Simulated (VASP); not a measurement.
# InAs (F-43m) in VASP: elastic constants with PBEsol

Aim: the elastic constants of InAs with PBEsol.

All numbers are computed with VASP 6.6.1; they aren't measurements. Logs are shortened: lines on timing, memory, paths and dates and some standing lists are left out, and cuts for length are marked.

## 1. The cell of the first run

It takes space group F-43m (No. 216, cubic). Conventional cell: a = 6.088 Å, b = 6.088 Å, c = 6.088 Å, α = 90.00°, β = 90.00°, γ = 90.00°. Within 3.5 Å of In (site symmetry -43m) lie 4 As at 2.64 Å. Within 3.5 Å of As (site symmetry -43m) lie 4 In at 2.64 Å.

## 2. Elastic constants, PBEsol

INCAR reads:

```
SYSTEM = InAs
ALGO = Normal
EDIFF = 1E-8
ENCUT = 600
GGA = PS
IBRION = 6
ISIF = 3
ISMEAR = -1
LASPH = .True.
LCHARG = .True.
LREAL = .False.
LWAVE = .False.
NELM = 100
NFREE = 2
NSW = 1
POTIM = 0.015
PREC = Accurate
SIGMA = 0.15
```

KPOINTS reads:

```
k-points
0
Gamma
  12 12 12
  0 0 0
```

POSCAR reads:

```
InAs
1.0
    0.0000000000      3.0438898044      3.0438898044
    3.0438898044      0.0000000000      3.0438898044
    3.0438898044      3.0438898044      0.0000000000
In As
1 1
Direct
    0.0000000000      0.0000000000      0.0000000000
    0.2500000000      0.2500000000      0.2500000000
```

Potentials or basis: VASP PAW PBE potentials, release 64 (In_d, As).

Started as:

```console
$ cat potpaw_PBE.64/In_d/POTCAR potpaw_PBE.64/As/POTCAR > POTCAR
$ mpirun -np 1 vasp_std > vasp.out
```

OUTCAR:

```text
SYSTEM = InAs
   EDIFF = 1E-8
   ENCUT = 600
   GGA = PS
   IBRION = 6
   ISIF = 3
   ISMEAR = -1
   LASPH = .True.
   LREAL = .False.
   NELM = 100
   NFREE = 2
   NSW = 1
   POTIM = 0.015
   PREC = Accurate

 ion  position               nearest neighbor table
   1  0.000  0.000  0.000-   2 2.64   2 2.64   2 2.64   2 2.64
   2  0.250  0.250  0.250-   1 2.64   1 2.64   1 2.64   1 2.64

  LATTYP: Found a face centered cubic cell.
 ALAT       =     6.0877796088

  Lattice vectors:

 A1 = (   0.0000000000,   3.0438898044,   3.0438898044)
 A2 = (   3.0438898044,   0.0000000000,   3.0438898044)
 A3 = (   3.0438898044,   3.0438898044,   0.0000000000)

Analysis of symmetry for initial positions (statically):
=====================================================================
 Subroutine PRICEL returns:
 Original cell was already a primitive cell.

 Routine SETGRP: Setting up the symmetry group for a
 face centered cubic supercell.

 Subroutine GETGRP returns: Found 24 space group operations
 (whereof 24 operations were pure point group operations)
 out of a pool of 48 trial point group operations.

The static configuration has the point symmetry T_d .

Analysis of symmetry for dynamics (positions and initial velocities):
=====================================================================
 Subroutine PRICEL returns:
 Original cell was already a primitive cell.

 Routine SETGRP: Setting up the symmetry group for a
 face centered cubic supercell.

 Subroutine GETGRP returns: Found 24 space group operations
 (whereof 24 operations were pure point group operations)
 out of a pool of 48 trial point group operations.

The dynamic configuration has the point symmetry T_d .

 Subroutine INISYM returns: Found 24 space group operations
 (whereof 24 operations are pure point group operations),
 and found     1 'primitive' translations

----------------------------------------------------------------------------------------

                                     Primitive cell

  volume of cell :      56.4049

  direct lattice vectors                    reciprocal lattice vectors
     0.000000000  3.043889804  3.043889804    -0.164263502  0.164263502  0.164263502
     3.043889804  0.000000000  3.043889804     0.164263502 -0.164263502  0.164263502
     3.043889804  3.043889804  0.000000000     0.164263502  0.164263502 -0.164263502

  length of vectors
     4.304710244  4.304710244  4.304710244     0.284512732  0.284512732  0.284512732

  position of ions in fractional coordinates (direct lattice)
     0.000000000  0.000000000  0.000000000
     0.250000000  0.250000000  0.250000000

  ion indices of the primitive-cell ions
   primitive index   ion index
                 1           1
                 2           2

----------------------------------------------------------------------------------------

 KPOINTS: k-points

Automatic generation of k-mesh.
 Grid dimensions read from file:
 generate k-points for:   12   12   12

 Generating k-lattice:

  Cartesian coordinates                     Fractional coordinates (reciprocal lattice)
    -0.013688625  0.013688625  0.013688625     0.083333333  0.000000000  0.000000000
     0.013688625 -0.013688625  0.013688625     0.000000000  0.083333333  0.000000000
     0.013688625  0.013688625 -0.013688625     0.000000000  0.000000000  0.083333333

  Length of vectors
     0.023709394  0.023709394  0.023709394

  Shift w.r.t. Gamma in fractional coordinates (k-lattice)
     0.000000000  0.000000000  0.000000000

 Subroutine IBZKPT returns following result:
 ===========================================

 Found     72 irreducible k-points:

 Following reciprocal coordinates:
            Coordinates               Weight
  0.000000  0.000000  0.000000      1.000000
  0.083333  0.000000  0.000000      8.000000
  0.166667  0.000000  0.000000      8.000000
  0.250000  0.000000  0.000000      8.000000
  0.333333  0.000000  0.000000      8.000000
  0.416667  0.000000  0.000000      8.000000
[... 16 lines left out ...]
  0.500000  0.166667  0.000000     24.000000
 -0.416667  0.166667  0.000000     24.000000
 [... further k-points ...]
   k-points           NKPTS =     72   k-points in BZ     NKDIM =     72   number of bands    NBANDS=     13
   number of dos      NEDOS =    301   number of ions     NIONS =      2
   total plane-waves  NPLWV =  46656
   dimension x,y,z NGX =    36 NGY =   36 NGZ =   36
[... 36 lines left out ...]
  Fermi-wavevector in a.u.,A,eV,Ry     =   1.118734  2.114100 17.028578  1.251565
  Thomas-Fermi vector in A             =   2.255367
   LORBIT       =      0    0 simple, 1 ext, 2 COOP (PROOUT), +10 PAW based schemes
   GGA     = PS    functional components
   LHFCALC =     F    Hartree Fock is set to
   AEXX    =    0.0000 exact exchange contribution
   IVDW    =     0    specifies the selected vdW correction
   LEPSILON=     F    determine dielectric tensor
   LRPA    =     F    only Hartree local field effects (RPA)
 finite differences with symmetry
 non-spin polarized calculation
  energy-cutoff  :      600.00
  volume of cell :       56.40
 maximum number of plane-waves:      1900
   NGX = 17   NGY = 17   NGZ = 17

--------------------------------------- Ionic step        1  -------------------------------------------

 number of electron      18.0000004 magnetization

 Free energy of the ion-electron system (eV)
  ---------------------------------------------------
  ext. energy  EPLUGINS =         0.00000000
  ---------------------------------------------------
  free energy    TOTEN  =        -8.49208494 eV

  energy without entropy =       -8.48846623  energy(sigma->0) =       -8.49027559

------------------------ aborting loop because EDIFF is reached ----------------------------------------

  FORCE on cell =-STRESS in cart. coord.  units (eV):
  Direction    XX          YY          ZZ          XY          YZ          ZX
  --------------------------------------------------------------------------------------
  -------------------------------------------------------------------------------------
  Total        0.0372420      0.0372420      0.0372420      0.0000000      0.0000000      0.0000000
  in kB        1.0578564      1.0578564      1.0578564      0.0000000      0.0000000      0.0000000
  external PRESSURE =       1.0578564 kB  Pullay stress =       0.0000000 kB
[... 89 lines left out ...]
  FREE ENERGIE OF THE ION-ELECTRON SYSTEM (eV)
  ---------------------------------------------------
  free  energy   TOTEN  =        -8.4883706674 eV

  energy  without entropy=       -8.4850944400  energy(sigma->0) =       -8.48673255

 E-fermi :   4.7020     XC(G=0):  -9.2627

 val. band max:        4.3687236634   @ k =   0.0000   0.0000   0.0000
 cond. band min:       5.0784437202   @ k =   0.0833   0.0000   0.0000
 fundamental gap:      0.7097200568
 Fermi energy:         4.7019786672

 k-point     1 :       0.0000    0.0000    0.0000
  band No.  band energies     occupation
      1     -10.0017      2.00000
      2     -10.0017      2.00000
      3      -9.9965      2.00000
      4      -9.8751      2.00000
      5      -9.8732      2.00000
      6      -7.5360      2.00000
      7       4.0120      1.98009
      8       4.2971      1.87398
      9       4.2971      1.87398
     10       4.3687      1.80436
     11       8.1572      0.00000
     12       8.1868      0.00000
     13       8.1868      0.00000
[... 356 lines left out ...]
      2      -9.9609      2.00000
      3      -9.9575      2.00000
      4      -9.8760      2.00000
      5      -9.8656      2.00000
      6      -5.9156      2.00000
      7      -1.3251      2.00000
      8       1.9533      2.00000
      9       2.9987      1.99998
     10       6.4263      0.00002
     11       8.6084      0.00000
     12       9.6407      0.00000
     13      11.1823      0.00000

 [... further k-points ...]

[... ionic steps 4 to 14 ...]

--------------------------------------- Ionic step       15  -------------------------------------------

 number of electron      18.0000002 magnetization

------------------------ aborting loop because EDIFF is reached ----------------------------------------
[... 67 lines left out ...]
--------------------------------------- Ionic step       17  -------------------------------------------

 number of electron      18.0000003 magnetization

 Free energy of the ion-electron system (eV)
  ---------------------------------------------------
  ext. energy  EPLUGINS =         0.00000000
  ---------------------------------------------------
  free energy    TOTEN  =        -8.49126232 eV

  energy without entropy =       -8.48763377  energy(sigma->0) =       -8.48944805

 E-fermi :   4.5399     XC(G=0):  -9.1968

 val. band max:        4.1995624353   @ k =   0.0000   0.0000   0.0000
 cond. band min:       4.8806277726   @ k =   0.0833   0.0000   0.0000
 fundamental gap:      0.6810653373
 Fermi energy:         4.5398871436

 k-point     1 :       0.0000    0.0000    0.0000
  band No.  band energies     occupation
      1     -10.1235      2.00000
      2     -10.1208      2.00000
      3     -10.1176      2.00000
      4     -10.0007      2.00000
      5     -10.0007      2.00000
      6      -7.5908      2.00000
      7       3.7863      1.98693
      8       4.1402      1.86982
      9       4.1707      1.84274
     10       4.1996      1.81253
     11       7.9976      0.00000
     12       8.0181      0.00000
     13       8.0403      0.00000
[... 397 lines left out ...]
  FREE ENERGIE OF THE ION-ELECTRON SYSTEM (eV)
  ---------------------------------------------------
  free  energy   TOTEN  =        -8.4912623236 eV

  energy  without entropy=       -8.4876337710  energy(sigma->0) =       -8.48944805

 INTERNAL STRAIN TENSORS FROM STRAINED CELLS
 ============================================

 INTERNAL STRAIN TENSOR FOR ION    1 for displacements in x,y,z  (eV/Angst):
          X           Y           Z          XY          YZ          ZX
  --------------------------------------------------------------------------------
  x    -0.00000     0.00000     0.00000     0.00000     7.56119    -0.00000
  y     0.00000    -0.00000    -0.00000     0.00000     0.00000     7.56088
  z    -0.00000     0.00000    -0.00000     7.56173     0.00000    -0.00000

 INTERNAL STRAIN TENSORS FROM DISPLACED ATOMS
 ============================================

 INTERNAL STRAIN TENSOR FOR ION    1 for displacements in x,y,z  (eV/Angst):
          X           Y           Z          XY          YZ          ZX
  --------------------------------------------------------------------------------
  x     0.00000     0.00000     0.00000     0.00000     7.56194     0.00000
  y    -0.00000     0.00000    -0.00000     0.00000     0.00000     7.56194
  z     0.00000     0.00000     0.00000     7.56194     0.00000     0.00000

 INTERNAL STRAIN TENSOR FOR ION    2 for displacements in x,y,z  (eV/Angst):
          X           Y           Z          XY          YZ          ZX
  --------------------------------------------------------------------------------
  x     0.00000     0.00000     0.00000     0.00000    -7.55456     0.00000
  y    -0.00000    -0.00000    -0.00000     0.00000     0.00000    -7.55456
  z     0.00000     0.00000     0.00000    -7.55456     0.00000     0.00000

 Eigenvectors and eigenvalues of the dynamical matrix
 ----------------------------------------------------

   1 f  =    6.278351 THz    39.448044 2PiTHz  209.423256 cm-1    25.965163 meV
             X         Y         Z           dx          dy          dz
      0.000000  0.000000  0.000000     0.000000    0.628507    0.000000
      1.521945  1.521945  1.521945     0.000000   -0.777804    0.000000
[... 21 lines left out ...]
   6 f/i=    0.001016 THz     0.006387 2PiTHz    0.033905 cm-1     0.004204 meV
             X         Y         Z           dx          dy          dz
      0.000000  0.000000  0.000000     0.000000    0.000000    0.777804
      1.521945  1.521945  1.521945     0.000000    0.000000    0.628507

--------------------------------------------------------------------------------------------------------

 ELASTIC MODULI CONTR FROM IONIC RELAXATION (kBar)
 Direction    XX          YY          ZZ          XY          YZ          ZX
 --------------------------------------------------------------------------------
 XX          -0.0000     -0.0000     -0.0000      0.0000      0.0000     -0.0000
 YY          -0.0000     -0.0000     -0.0000      0.0000      0.0000     -0.0000
 ZZ          -0.0000     -0.0000     -0.0000      0.0000      0.0000     -0.0000
 XY           0.0000      0.0000      0.0000   -221.8978      0.0000      0.0000
 YZ           0.0000      0.0000      0.0000      0.0000   -221.8978      0.0000
 ZX          -0.0000     -0.0000     -0.0000      0.0000      0.0000   -221.8978
 --------------------------------------------------------------------------------

 TOTAL ELASTIC MODULI (kBar)
 Direction    XX          YY          ZZ          XY          YZ          ZX
 --------------------------------------------------------------------------------
 XX         789.1237    445.2276    445.2276     -0.0000      0.0000      0.0000
 YY         445.2276    789.1237    445.2276      0.0000      0.0000      0.0000
 ZZ         445.2276    445.2276    789.1237     -0.0000      0.0000     -0.0000
 XY          -0.0000      0.0000     -0.0000    354.1279      0.0000      0.0000
 YZ           0.0000      0.0000      0.0000      0.0000    354.1279      0.0000
 ZX           0.0000      0.0000     -0.0000      0.0000      0.0000    354.1279
 --------------------------------------------------------------------------------
```

Wall time 45 min (1 thread of Intel Xeon 8259CL, shared host); peak memory 0.83 GiB.

What came out:

```
Elastic constants C11, C12, C44                         : 79, 45, 35 GPa
Voigt bulk modulus                                      : 56 GPa
Highest phonon frequency at Γ, LO-TO splitting left out : 209 cm⁻¹
```

Phonon frequencies in cm⁻¹ (negative: imaginary):
```csv
q point,frequencies
"(0.000, 0.000, 0.000)",0 0 0 209 209 209
```

Elastic tensor in Voigt notation (GPa, in the Cartesian axes of the cell as first typed):
```
79 45 45  0  0  0
45 79 45  0  0  0
45 45 79  0  0  0
 0  0  0 35  0  0
 0  0  0  0 35  0
 0  0  0  0  0 35
```

Clamped-ion elastic tensor (GPa):
```
79 45 45  0  0  0
45 79 45  0  0  0
45 45 79  0  0  0
 0  0  0 58  0  0
 0  0  0  0 58  0
 0  0  0  0  0 58
```

Caveat: the PAW data sets were made with another functional, which shifts forces and pressure a little; spin-orbit coupling is left out, which moves the levels of the heavy elements.
